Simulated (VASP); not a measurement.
Runs of VASP 6.6.1 on HfN. The structure is that of space group Fm-3m (No. 225), or close to it. The cells are those of the table. 

```tsv
cell	gap on the mesh (eV)	pressure (GPa)
a = 3.291 Å, angles 60.0°, 2 atoms	none	(b)
a = 3.172, b = 3.172, c = 3.099 Å, angles 60.8, 60.8, 58.5°, 2 atoms	none	(a)
a = 3.123, b = 3.123, c = 3.099 Å, angles 60.3, 60.3, 59.5°, 2 atoms	none	24.5
a = 3.147, b = 3.147, c = 3.099 Å, angles 60.5, 60.5, 59.0°, 2 atoms	none	19.3
a = 3.123, b = 3.123, c = 3.147 Å, angles 59.7, 59.7, 60.5°, 2 atoms	none	18.7
a = 3.099 Å, angles 60.0°, 2 atoms	none	30.5
```

Alike in all rows: task single point; level r2SCAN; potentials or basis VASP PAW PBE potentials, release 64 (Hf_pv, N); no spin polarisation; k mesh 18 × 18 × 18; cutoff (eV) 520; smearing gaussian 0.15 eV.

Fill in the values left out.

(a) 14.7; (b) -22.1.

Caveats: the PAW data sets were made with another functional, which shifts forces and pressure a little; spin-orbit coupling is left out, which moves the levels of the heavy elements; an odd number of electrons without spin polarisation forces a metal; a magnetic or distorted state may lie lower; the cell stands under tension (at least some runs); the stress differs along the axes, from -3 to 23 GPa (at least some runs); the stress differs along the axes, from 18 to 28 GPa (at least some runs).

A k mesh can miss the band edges, and the runs leave out spin-orbit coupling on Hf.

A gap of «none» marks levels without a gap at the run's occupations.

Cost: 6 timed runs behind this (r2SCAN single point; inputs of 2 atoms) took 4.1 to 14 min of wall time each (median 8.1 min), on one MPI rank of virtual AMD Turin. Launch command: `mpirun -np 1 vasp_std > vasp.out`. The hosts were shared with other jobs.
